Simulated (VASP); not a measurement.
# ZnAu (R3m) in VASP: a series of runs

The runs below take ZnAu through single point, with PBE.

All numbers are computed with VASP 6.6.1; they aren't measurements. Logs are shortened: lines on timing, memory, paths and dates and some standing lists are left out, and cuts for length are marked.

### 1 The cell of the first run

It takes space group R3m (No. 160, trigonal). Conventional cell: a = 4.451 Å, b = 4.451 Å, c = 5.451 Å, α = 90.00°, β = 90.00°, γ = 120.00°. Within 3.5 Å of Zn (site symmetry 3m) lie 8 Au at 2.63 to 2.83 Å and 6 Zn at 3.15 Å. Au (site symmetry 3m) has 8 Zn at 2.63 to 2.83 Å and 6 Au at 3.15 Å within 3.5 Å.

### 2 Single point, PBE

INCAR reads:

```
SYSTEM = ZnAu
  ALGO = Fast
  EDIFF = 1E-6
  ENCUT = 520
  GGA = PE
  ISIF = 2
  ISMEAR = 0
  LASPH = .True.
  LCHARG = .True.
  LELF = .True.
  LREAL = .False.
  LVHAR = .True.
  LWAVE = .False.
  NBANDS = 18
  NELM = 80
  PREC = Accurate
  SIGMA = 0.15
```

KPOINTS reads:

```
k-points
0
Gamma
  16 16 16
  0 0 0
```

POSCAR reads:

```
ZnAu
1.0
    3.1470000000      0.0000000000      0.0000000000
    0.0000000000      3.1470000000      0.0000000000
    0.0000000000      0.0000000000      3.1470000000
Zn Au
1 1
Direct
    0.5000000000      0.5000000000      0.5000000000
    0.0183460524      0.0183460524      0.0183460524
```

Potentials or basis: VASP PAW PBE potentials, release 64 (Zn, Au).

The run is started by

```bash
cat potpaw_PBE.64/Zn/POTCAR potpaw_PBE.64/Au/POTCAR > POTCAR
mpirun -np 1 vasp_std > vasp.out
```

OUTCAR:

```text
SYSTEM = ZnAu
   EDIFF = 1E-6
   ENCUT = 520
   GGA = PE
   ISIF = 2
   ISMEAR = 0
   LASPH = .True.
   LREAL = .False.
   NELM = 80
   PREC = Accurate

 ion  position               nearest neighbor table
   1  0.500  0.500  0.500-   2 2.63   2 2.69   2 2.69   2 2.69   2 2.76   2 2.76   2 2.76   2 2.83

   2  0.018  0.018  0.018-   1 2.63   1 2.69   1 2.69   1 2.69   1 2.76   1 2.76   1 2.76   1 2.83

  LATTYP: Found a simple cubic cell.
 ALAT       =     3.1470000000

  Lattice vectors:

 A1 = (   3.1470000000,   0.0000000000,   0.0000000000)
 A2 = (   0.0000000000,   3.1470000000,   0.0000000000)
 A3 = (   0.0000000000,   0.0000000000,   3.1470000000)

Analysis of symmetry for initial positions (statically):
=====================================================================
 Subroutine PRICEL returns:
 Original cell was already a primitive cell.

 Routine SETGRP: Setting up the symmetry group for a
 simple cubic supercell.

 Subroutine GETGRP returns: Found  6 space group operations
 (whereof  6 operations were pure point group operations)
 out of a pool of 48 trial point group operations.

The static configuration has the point symmetry C_3v.

Analysis of symmetry for dynamics (positions and initial velocities):
=====================================================================
 Subroutine PRICEL returns:
 Original cell was already a primitive cell.

 Routine SETGRP: Setting up the symmetry group for a
 simple cubic supercell.

 Subroutine GETGRP returns: Found  6 space group operations
 (whereof  6 operations were pure point group operations)
 out of a pool of 48 trial point group operations.

The dynamic configuration has the point symmetry C_3v.

 Subroutine INISYM returns: Found  6 space group operations
 (whereof  6 operations are pure point group operations),
 and found     1 'primitive' translations

----------------------------------------------------------------------------------------

                                     Primitive cell

  volume of cell :      31.1667

  direct lattice vectors                    reciprocal lattice vectors
     3.147000000  0.000000000  0.000000000     0.317762949  0.000000000  0.000000000
     0.000000000  3.147000000  0.000000000     0.000000000  0.317762949  0.000000000
     0.000000000  0.000000000  3.147000000     0.000000000  0.000000000  0.317762949

  length of vectors
     3.147000000  3.147000000  3.147000000     0.317762949  0.317762949  0.317762949

  position of ions in fractional coordinates (direct lattice)
     0.500000000  0.500000000  0.500000000
     0.018346052  0.018346052  0.018346052

[... 77 lines left out ...]
   LREAL  =      F    real-space projection
   EDIFFG = 0.1E-04   stopping-criterion for IOM
   NSW    =      0    number of steps for IOM
   IBRION =     -1    ionic relax: 0-MD 1-quasi-New 2-CG
   NFREE  =      0    steps in history (QN), initial steepest desc. (CG)
   ISIF   =      2    stress and relaxation
   ISYM   =      2    0-nonsym 1-usesym 2-fastsym
   POTIM  = 0.5000    time-step for ionic-motion
   TEBEG  =    0.0;   TEEND  =   0.0 temperature during run
   PSTRESS=    0.0 pullay stress
   NELECT =      23.0000    total number of electrons
   NUPDOWN=      -1.0000    fix difference up-down
   EMIN   =  10.00;   EMAX   =-10.00  energy-range for DOS
   EFERMI =   0.00;   METHOD = LEGACY
   ISMEAR =     0;   SIGMA  =   0.15  broadening in eV -4-tet -1-fermi 0-gaus
   EFERMI_NEDOS =   21; number of points for ismear=-14 and -15
   IALGO  =     68    algorithm
   IMIX   =      4    mixing-type and parameters
     AMIX     =   0.40;   BMIX     =  1.00
     AMIX_MAG =   1.60;   BMIX_MAG =  1.00
  volume/ion in A,a.u.               =      15.58       105.16
  Fermi-wavevector in a.u.,A,eV,Ry     =   1.479406  2.795672 29.778283  2.188642
  Thomas-Fermi vector in A             =   2.593568
   LORBIT       =      0    0 simple, 1 ext, 2 COOP (PROOUT), +10 PAW based schemes
   GGA     = PE    functional components
   LHFCALC =     F    Hartree Fock is set to
   AEXX    =    0.0000 exact exchange contribution
   IVDW    =     0    specifies the selected vdW correction
   LEPSILON=     F    determine dielectric tensor
   LRPA    =     F    only Hartree local field effects (RPA)
 non-spin polarized calculation
 RMM-DIIS sequential band-by-band and
 Gauss-broadening in eV      SIGMA  =   0.15
  energy-cutoff  :      520.00
  volume of cell :       31.17
 maximum number of plane-waves:       862
   NGX = 11   NGY = 11   NGZ = 11

 number of electron      22.9999998 magnetization

 Free energy of the ion-electron system (eV)
  ---------------------------------------------------
  ext. energy  EPLUGINS =         0.00000000
  ---------------------------------------------------
  free energy    TOTEN  =        -4.71580819 eV

  energy without entropy =       -4.71072521  energy(sigma->0) =       -4.71326670

 E-fermi :   7.0967     XC(G=0): -12.3757

 val. band max:        7.0800360061   @ k =   0.4375   0.3125   0.2500
 cond. band min:       7.1472078831   @ k =  -0.3125   0.1250   0.1250
 fundamental gap:      0.0671718770
 Fermi energy:         7.0966605195

 k-point     1 :       0.0000    0.0000    0.0000
  band No.  band energies     occupation
      1      -3.5246      2.00000
      2      -1.0362      2.00000
      3      -1.0362      2.00000
      4      -0.3563      2.00000
      5      -0.3371      2.00000
      6      -0.3371      2.00000
[... 481 lines left out ...]
      5      -0.2173      2.00000
      6      -0.1363      2.00000
[... 10 lines left out ...]
     17      18.6436      0.00000
     18      19.9155      0.00000

 [... further k-points ...]

------------------------ aborting loop because EDIFF is reached ----------------------------------------

  FORCE on cell =-STRESS in cart. coord.  units (eV):
  Direction    XX          YY          ZZ          XY          YZ          ZX
  --------------------------------------------------------------------------------------
  -------------------------------------------------------------------------------------
  Total        1.0728459      1.0728459      1.0728459      0.0671080      0.0671080      0.0671080
  in kB       55.1515486     55.1515486     55.1515486      3.4498068      3.4498068      3.4498068
  external PRESSURE =      55.1515486 kB  Pullay stress =       0.0000000 kB

 VOLUME and BASIS-vectors are now :
 -----------------------------------------------------------------------------
  energy-cutoff  :      520.00
  volume of cell :       31.17
      direct lattice vectors                 reciprocal lattice vectors
     3.147000000  0.000000000  0.000000000     0.317762949  0.000000000  0.000000000
     0.000000000  3.147000000  0.000000000     0.000000000  0.317762949  0.000000000
     0.000000000  0.000000000  3.147000000     0.000000000  0.000000000  0.317762949

 POSITION                                       TOTAL-FORCE (eV/Angst)
 -----------------------------------------------------------------------------------
      1.57350      1.57350      1.57350         0.228615      0.228615      0.228615
      0.05774      0.05774      0.05774        -0.228615     -0.228615     -0.228615
 -----------------------------------------------------------------------------------
    total drift:                               -0.000313     -0.000313     -0.000313

  FREE ENERGIE OF THE ION-ELECTRON SYSTEM (eV)
  ---------------------------------------------------
  free  energy   TOTEN  =        -4.7158081935 eV

  energy  without entropy=       -4.7107252138  energy(sigma->0) =       -4.71326670
```

stdout:

```text
POSCAR found type information on POSCAR ZnAu
 POSCAR found :  2 types and       2 ions
 scaLAPACK will be used
 LDA part: xc-table for (Slater+PW92), standard interpolation
 POSCAR, INCAR and KPOINTS ok, starting setup
 FFT: planning ... GRIDC
 FFT: planning ... GRID_SOFT
 FFT: planning ... GRID
 WAVECAR not read
 entering main loop
WARNING in EDDRMM: call to ZHEGV failed, returncode =   8  4     18
WARNING in EDDRMM: call to ZHEGV failed, returncode =   8  4     18
```

It took 67 s on 1 thread of Intel Xeon Platinum 8559C (Emerald Rapids), shared host; peak memory 0.34 GiB.

What came out:

```
Free energy            : -4.7158 eV
Pressure               : 5.5 GPa
Largest force          : 0.396 eV/Å
Band gap on the k mesh : zero (an odd number of electrons rules out a gap without spin polarisation)
```

Forces in eV/Å, atoms in the order of the input:
```
Zn   0.229  0.229  0.229
Au  -0.229 -0.229 -0.229
```

Caveat: the cell differs from its parent crystal (all Au atoms moved -0.100 Å, as atom 2 towards its neighbour atom 1 (Zn) at 2.725 Å); the cell stands under pressure; spin-orbit coupling is left out, which moves the levels of the heavy elements.

### 3 Single point, PBE

INCAR reads:

```
SYSTEM = ZnAu
  PREC = Accurate
  ENCUT = 520
  EDIFF = 1E-6
  ISMEAR = 0
  SIGMA = 0.15
  LREAL = .FALSE.
  LASPH = .TRUE.
  NELM = 80
  ALGO = Fast
  ISIF = 2
  LWAVE = .FALSE.
  LCHARG = .FALSE.
  GGA = PE
  NBANDS = 18
```

KPOINTS reads:

```
regular mesh
0
G
  16 16 16
  0 0 0
```

Changes to POSCAR since step 2:

```diff
@@ -9,2 +9,2 @@
     0.5000000000      0.5000000000      0.5000000000
-    0.0183460524      0.0183460524      0.0183460524
+   -0.0137595393     -0.0137595393     -0.0137595393
```

Potentials or basis: VASP PAW PBE potentials, release 64 (Zn, Au).

The run is started by

```bash
cat potpaw_PBE.64/Zn/POTCAR potpaw_PBE.64/Au/POTCAR > POTCAR
mpirun -np 1 vasp_std > vasp.out
```

OUTCAR:

```text
SYSTEM = ZnAu
   PREC = Accurate
   ENCUT = 520
   EDIFF = 1E-6
   ISMEAR = 0
   LREAL = .FALSE.
   LASPH = .TRUE.
   NELM = 80
   ISIF = 2
   GGA = PE

 ion  position               nearest neighbor table
   1  0.500  0.500  0.500-   2 2.65   2 2.70   2 2.70   2 2.70   2 2.75   2 2.75   2 2.75   2 2.80

   2  0.986  0.986  0.986-   1 2.65   1 2.70   1 2.70   1 2.70   1 2.75   1 2.75   1 2.75   1 2.80

  LATTYP: Found a simple cubic cell.
 ALAT       =     3.1470000000

  Lattice vectors:

 A1 = (   3.1470000000,   0.0000000000,   0.0000000000)
 A2 = (   0.0000000000,   3.1470000000,   0.0000000000)
 A3 = (   0.0000000000,   0.0000000000,   3.1470000000)

Analysis of symmetry for initial positions (statically):
=====================================================================
 Subroutine PRICEL returns:
 Original cell was already a primitive cell.

 Routine SETGRP: Setting up the symmetry group for a
 simple cubic supercell.

 Subroutine GETGRP returns: Found  6 space group operations
 (whereof  6 operations were pure point group operations)
 out of a pool of 48 trial point group operations.

The static configuration has the point symmetry C_3v.

[... 159 lines left out ...]
  energy without entropy =       -4.71927886  energy(sigma->0) =       -4.72183346

 E-fermi :   7.0960     XC(G=0): -12.3769

 val. band max:        7.0795830997   @ k =   0.4375   0.3125   0.2500
 cond. band min:       7.1468081151   @ k =  -0.3125   0.1250   0.1250
 fundamental gap:      0.0672250154
 Fermi energy:         7.0960001400

 k-point     1 :       0.0000    0.0000    0.0000
  band No.  band energies     occupation
      1      -3.5238      2.00000
      2      -1.0338      2.00000
      3      -1.0338      2.00000
      4      -0.3487      2.00000
      5      -0.3379      2.00000
      6      -0.3379      2.00000
[... 481 lines left out ...]
      5      -0.2111      2.00000
      6      -0.1351      2.00000
[... 10 lines left out ...]
     17      18.5482      0.00000
     18      19.8850      0.00000

 [... further k-points ...]

------------------------ aborting loop because EDIFF is reached ----------------------------------------

  FORCE on cell =-STRESS in cart. coord.  units (eV):
  Direction    XX          YY          ZZ          XY          YZ          ZX
  --------------------------------------------------------------------------------------
  -------------------------------------------------------------------------------------
  Total        0.9973182      0.9973182      0.9973182      0.0374946      0.0374946      0.0374946
  in kB       51.2689124     51.2689124     51.2689124      1.9274777      1.9274777      1.9274777
  external PRESSURE =      51.2689124 kB  Pullay stress =       0.0000000 kB

 VOLUME and BASIS-vectors are now :
 -----------------------------------------------------------------------------
  energy-cutoff  :      520.00
  volume of cell :       31.17
      direct lattice vectors                 reciprocal lattice vectors
     3.147000000  0.000000000  0.000000000     0.317762949  0.000000000  0.000000000
     0.000000000  3.147000000  0.000000000     0.000000000  0.317762949  0.000000000
     0.000000000  0.000000000  3.147000000     0.000000000  0.000000000  0.317762949

 POSITION                                       TOTAL-FORCE (eV/Angst)
 -----------------------------------------------------------------------------------
      1.57350      1.57350      1.57350        -0.168742     -0.168742     -0.168742
      3.10370      3.10370      3.10370         0.168742      0.168742      0.168742
 -----------------------------------------------------------------------------------
    total drift:                                0.000635      0.000635      0.000635

  FREE ENERGIE OF THE ION-ELECTRON SYSTEM (eV)
  ---------------------------------------------------
  free  energy   TOTEN  =        -4.7243880541 eV

  energy  without entropy=       -4.7192788561  energy(sigma->0) =       -4.72183346
```

OSZICAR:

```text
N       E                     dE             d eps       ncg     rms          rms(c)
DAV:   1     0.131857126978E+03    0.13186E+03   -0.11471E+04 15548   0.166E+03
DAV:   2     0.335025090714E+00   -0.13152E+03   -0.12518E+03 15288   0.316E+02
DAV:   3    -0.513266546817E+01   -0.54677E+01   -0.54280E+01 16486   0.691E+01
DAV:   4    -0.518081137589E+01   -0.48146E-01   -0.48131E-01 16362   0.576E+00
DAV:   5    -0.518133155574E+01   -0.52018E-03   -0.52017E-03 16044   0.643E-01    0.857E+00
RMM:   6    -0.475769539790E+01    0.42364E+00   -0.87777E-01 15451   0.819E+00    0.547E+00
RMM:   7    -0.473199185707E+01    0.25704E-01   -0.45280E-02 16796   0.187E+00    0.284E+00
RMM:   8    -0.472452271350E+01    0.74691E-02   -0.71231E-03 16596   0.827E-01    0.951E-02
RMM:   9    -0.472438594395E+01    0.13677E-03   -0.16889E-03 17627   0.377E-01    0.124E-01
RMM:  10    -0.472441122764E+01   -0.25284E-04   -0.25154E-04 18916   0.133E-01    0.806E-02
RMM:  11    -0.472439410697E+01    0.17121E-04   -0.56624E-05 18118   0.593E-02    0.384E-02
RMM:  12    -0.472438905121E+01    0.50558E-05   -0.47461E-05 17451   0.714E-02    0.151E-02
RMM:  13    -0.472438805410E+01    0.99711E-06   -0.95228E-06 17771   0.352E-02
   1 F= -.47243881E+01 E0= -.47218335E+01  d E =-.510920E-02
```

It took 61 s on 1 thread of Intel Xeon Platinum 8559C (Emerald Rapids), shared host; peak memory 0.33 GiB.

Results:

```yaml
Free_energy: -4.7244 eV
Pressure: 5.1 GPa
Largest_force: 0.292 eV/Å
Band_gap_on_the_k_mesh: zero (an odd number of electrons rules out a gap without spin polarisation)
```

Forces on the atoms (eV/Å):
```
Zn  -0.169 -0.169 -0.169
Au   0.169  0.169  0.169
```

Caveat: the cell differs from its parent crystal (all Au atoms moved +0.075 Å, as atom 2 towards its neighbour atom 1 (Zn) at 2.725 Å); the cell stands under pressure; spin-orbit coupling is left out, which moves the levels of the heavy elements.

### 4 Single point, PBE

INCAR reads:

```
PREC     = Accurate       # precision mode
ENCUT    = 520            # plane-wave cutoff, eV
EDIFF    = 1E-6           # SCF threshold, eV
ISMEAR   = 0              # smearing method
SIGMA    = 0.15           # smearing width, eV
LREAL    = F              # projectors in reciprocal space
LASPH    = T              # aspherical terms in the spheres
NELM     = 80             # most SCF steps
ALGO     = Fast           # electronic algorithm
ISIF     = 2              # what is computed and relaxed
LWAVE    = F              # write WAVECAR
LCHARG   = F              # write CHGCAR
GGA      = PE             # functional
NBANDS   = 18             # bands
```

KPOINTS reads:

```
Automatic mesh
0
Gamma
  16 16 16
```

Changes to POSCAR since step 3:

```diff
@@ -9,2 +9,2 @@
     0.5000000000      0.5000000000      0.5000000000
-   -0.0137595393     -0.0137595393     -0.0137595393
+    0.0091730262      0.0091730262      0.0091730262
```

The run is started by

```bash
cat potpaw_PBE.64/Zn/POTCAR potpaw_PBE.64/Au/POTCAR > POTCAR
mpirun -np 1 vasp_std > vasp.out
```

Wall time 61 s (1 thread of Intel Xeon Platinum 8559C (Emerald Rapids), shared host); peak memory 0.34 GiB.

It converged, with:

- Free energy: -4.7304 eV
- Pressure: 5.0 GPa
- Largest force: 0.193 eV/Å
- Band gap on the k mesh: zero (an odd number of electrons rules out a gap without spin polarisation)

Forces in eV/Å, atoms in the order of the input:
```
Zn   0.111  0.111  0.111
Au  -0.111 -0.111 -0.111
```

Stress tensor (GPa, compression positive):
```
4.96 0.09 0.09
0.09 4.96 0.09
0.09 0.09 4.96
```

Levels at points of the mesh, in eV from the Fermi level:
```tsv
k point	band 7	band 8	band 9	band 10	band 11	band 12	band 13	band 14	band 15	band 16
(0.00, 0.00, 0.00)	-5.44	-5.44	-3.75	-3.75	-3.75	5.00	5.01	5.01	8.85	12.13
(0.50, 0.00, 0.00)	-5.80	-5.45	-4.92	-4.92	-3.90	-2.38	10.38	11.02	11.08	11.20
(0.50, 0.50, 0.00)	-5.07	-4.10	-4.10	-3.17	-1.98	-1.98	0.84	2.50	10.42	12.69
(0.50, 0.50, 0.50)	-6.44	-6.44	-3.12	-3.12	1.41	3.59	3.74	3.75	3.75	5.90
```

Caveat: the cell differs from its parent crystal (all Au atoms moved -0.050 Å, as atom 2 towards its neighbour atom 1 (Zn) at 2.725 Å); the cell stands under pressure; spin-orbit coupling is left out, which moves the levels of the heavy elements.

### 5 Overview

```tsv
cell	gap on the mesh (eV)	pressure (GPa)	largest force (eV/Å)
as given, atomic positions A	none	5.5	0.40
as given, atomic positions B	none	5.1	0.29
as given, atomic positions C	none	5.0	0.19
```

Alike in all rows: task single point; level PBE; potentials or basis VASP PAW PBE potentials, release 64 (Zn, Au); no spin polarisation; k mesh 16 × 16 × 16; cutoff (eV) 520; smearing gaussian 0.15 eV.

Caveats: the cell stands under pressure; spin-orbit coupling is left out, which moves the levels of the heavy elements.

Absolute energies hang on the potentials; compare differences alone.

The gap in the log of VASP goes by the Fermi energy; the results here count the filled bands.